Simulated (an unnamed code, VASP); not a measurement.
**Two plane-wave programs on SnS2**

Contents of INCAR:

```
PREC = Accurate ; ENCUT = 500
EDIFF = 1E-6 ; ISMEAR = 0
SIGMA = 0.01 ; LREAL = F
LASPH = T ; NELM = 120
ALGO = Normal ; ISIF = 2
LWAVE = F ; LCHARG = T
GGA = PS ; LELF = T
LVHAR = T ; NBANDS = 20
GGA_COMPAT = F
```

The input KPOINTS:

```
Automatic mesh
0
Gamma
  6 6 4
```

File POSCAR:

```
SnS2
1.0
    3.5134158706      0.0000000000      0.0000000000
   -1.7567079353      3.0427073938      0.0000000000
    0.0000000000      0.0000000000      5.6654917089
Sn S
1 2
Direct
    0.0000000000      0.0000000000      0.0000000000
    0.3333333333      0.6666666667      0.2500000000
    0.6666666667      0.3333333333      0.7500000000
```

Input for the unnamed code:

```yaml
crystal:
  lattice:
    - [3.513415870579886, 0.0, 0.0]
    - [-1.756707935289943, 3.0427073937608946, 0.0]
    - [0.0, 0.0, 5.665491708865836]
  atoms:
    - { symbol: Sn, position: [0.0, 0.0, 0.0] }
    - { symbol: S, position: [0.3333333333333333, 0.6666666666666666, 0.25] }
    - { symbol: S, position: [0.6666666666666666, 0.3333333333333333, 0.75] }
basis:
  ecutwfc: 500.0
kpoints:
  mp_grid:
    grid: [6, 6, 4]
hamiltonian:
  xc: pbesol
  pseudopotentials:
    kind: paw
scf:
  occupations:
    method: fixed
output:
  stress: true
```

Alike in both runs: task single point; functional PBEsol; k mesh 6 × 6 × 4; no spin polarisation.

```csv
,VASP,unnamed code
version,VASP 6.6.1,unnamed code
potentials or method,"VASP PAW PBE potentials, release 64 (Sn_d, S), cutoff 500 eV","plane waves, PAW"
occupations,"gaussian, width 0.01 eV",fixed
valence electrons in the cell,26,26
```

VASP gave:

| Property | Result |
| --- | --- |
| pressure (GPa) | 12.6 |
| traceless stress, the component that is largest in VASP (GPa) | -0.72 |

Question: Estimate the unnamed code's values.

Answer: Pressure (GPa): 12.7; traceless stress, the component that is largest in VASP (GPa): -0.75.

VASP's potentials were made for PBE, not for PBEsol.
